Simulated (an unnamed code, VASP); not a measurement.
PtSO in VASP and in the unnamed code

File POSCAR:

```
PtSO
1.0
    3.3419085959      0.0000000000      0.0000000000
   -1.6709542979      2.8941777412      0.0000000000
    0.0000000000      0.0000000000     29.5033824832
Pt O S
1 1 1
Direct
    0.3333333333      0.6666666667      0.3043150598
    0.6666666667      0.3333333333      0.3459200131
    0.6666666667      0.3333333333      0.2649142330
```

INCAR.step1

```
SYSTEM = PtSO
ALGO = Normal
DIPOL = 0.5 0.5 0.305
EDIFF = 1E-5
ENCUT = 520
GGA = PE
IDIPOL = 3
ISIF = 2
ISMEAR = 0
LASPH = .True.
LCHARG = .False.
LDIPOL = .True.
LREAL = .False.
LWAVE = .True.
NBANDS = 18
NELM = 80
PREC = Accurate
SIGMA = 0.01
```

Contents of INCAR.step2:

```
SYSTEM = PtSO
ALGO = Normal
DIPOL = 0.5 0.5 0.305
EDIFF = 1E-6
ENCUT = 520
GGA = PE
HFSCREEN = 0.2079
IDIPOL = 3
ISIF = 2
ISMEAR = 0
ISTART = 1
LASPH = .True.
LCHARG = .False.
LDIPOL = .True.
LHFCALC = .True.
LREAL = .False.
LWAVE = .False.
NBANDS = 18
NELM = 80
PREC = Accurate
PRECFOCK = Normal
SIGMA = 0.01
```

The input KPOINTS:

```
k-points
0
Gamma
  6 6 1
  0 0 0
```

Input for the unnamed code:

```yaml
crystal:
  lattice:
    - [3.3419085959, 0.0, 0.0]
    - [-1.6709542979, 2.8941777412, 0.0]
    - [0.0, 0.0, 29.5033824832]
  atoms:
    - { symbol: Pt, position: [0.3333333333, 0.6666666667, 0.3043150598] }
    - { symbol: O, position: [0.6666666667, 0.3333333333, 0.3459200131] }
    - { symbol: S, position: [0.6666666667, 0.3333333333, 0.264914233] }
  periodic: [true, true, false]
kpoints:
  mp_grid: { grid: [6, 6, 1] }
  band_path:
    path:
      - [0.0, 0.0, 0.0]
      - [0.5, 0.0, 0.0]
      - [0.3333333333, 0.3333333333, 0.0]
      - [-0.078125, 0.15625, 0.0]
      - [0.161458, 0.161458, 0.0]
      - [0.2, 0.0, 0.0]
    npoints: 1
hamiltonian:
  xc: hse06
scf:
  occupations: { method: fixed }
  n_extra_bands: 4
output:
  forces: true
  stress: true
  eigenvalues: true
  write_density: true
  write_potential: true
  elf: true
  volumetric_format: npy
```

Alike in both runs: task single point; functional HSE06; k mesh 6 × 6 × 1; no spin polarisation.

|  | VASP | unnamed code |
| --- | --- | --- |
| version | VASP 6.6.1 | unnamed code |
| potentials or method | VASP PAW PBE potentials, release 64 (Pt, O, S) | plane waves, PAW |
| plane-wave cutoff (eV) | 520 | 420 |
| occupations | gaussian, width 0.01 eV | fixed |
| valence electrons in the cell | 22 | 30 |

VASP gave:

```
gap on the k mesh at the Fermi level (eV) : 1.38
rms of the force components (eV/Å)        : 0.182
```

Question: Estimate the unnamed code's values.

Answer: gap on the k mesh at the Fermi level (eV): 1.39; rms of the force components (eV/Å): 0.183.

Atom by atom the forces differ by 0.029 eV/Å (rms over components). VASP's potentials hold 22 valence electrons a cell and the unnamed code's 30, so a difference there can come from the potentials and not from the codes. The unnamed code's warnings: stress exchange threshold loose, stress scf threshold loose, xc potential rough in thin density.

Spin-orbit coupling is off throughout.

Time and hardware:

- unnamed code: 60 s of wall time on 1 NVIDIA H100 GPU, with 2 threads of an AMD EPYC 7R13 (Zen 3).

Each time is that of a single run on a host shared with other jobs, which can slow it. A time includes anything else that the run computed. The unnamed code was a development build.
